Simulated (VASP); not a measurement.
## Ca: single point with PBE

System: Ca.

```
CELL_PARAMETERS angstrom
-2.62060 4.53900 0.00000
-5.24119 0.00000 0.00000
-2.62060 1.51300 4.67438
ATOMIC_POSITIONS crystal
Ca 0.50000 0.50000 0.50000
```

* Program: VASP 6.6.1
* Task: single point
* Functional: PBE
* Potentials or basis: VASP PAW PBE potentials, release 64 (Ca_sv)
* Cutoff: 400 eV
* k mesh: 6 × 6 × 6
* Occupations: gaussian, width 0.1 eV
* Spin: no spin polarisation
* Dipole correction: no
* Further INCAR settings: ALGO = Normal; EDIFF = 1e-06; NBANDS = 11

```
Pressure               : -2.2 GPa
Band gap on the k mesh : zero (bands 5 and 6 overlap by 0.22 eV)
```

Stress tensor (GPa, compression positive):
```
-2.23  0.00  0.00
 0.00 -2.23  0.00
 0.00  0.00 -2.06
```

Levels at points of the mesh, in eV from the Fermi level:
```csv
k point,band 2,band 3,band 4,band 5,band 6,band 7,band 8,band 9
"(0.00, 0.00, 0.00)",-24.94,-24.92,-24.92,-2.46,0.94,1.10,1.10,1.35
"(0.50, 0.00, 0.00)",-24.94,-24.92,-24.92,-0.80,-0.08,0.94,1.12,1.42
"(0.50, 0.50, 0.00)",-24.94,-24.92,-24.92,-0.24,0.31,0.55,1.34,1.50
"(0.00, 0.00, 0.50)",-24.94,-24.92,-24.92,-1.18,-0.21,1.07,1.07,1.47
```

It took 70 s on 1 thread of Intel Xeon 8259CL, with other jobs on the host, peak memory 0.17 GiB.
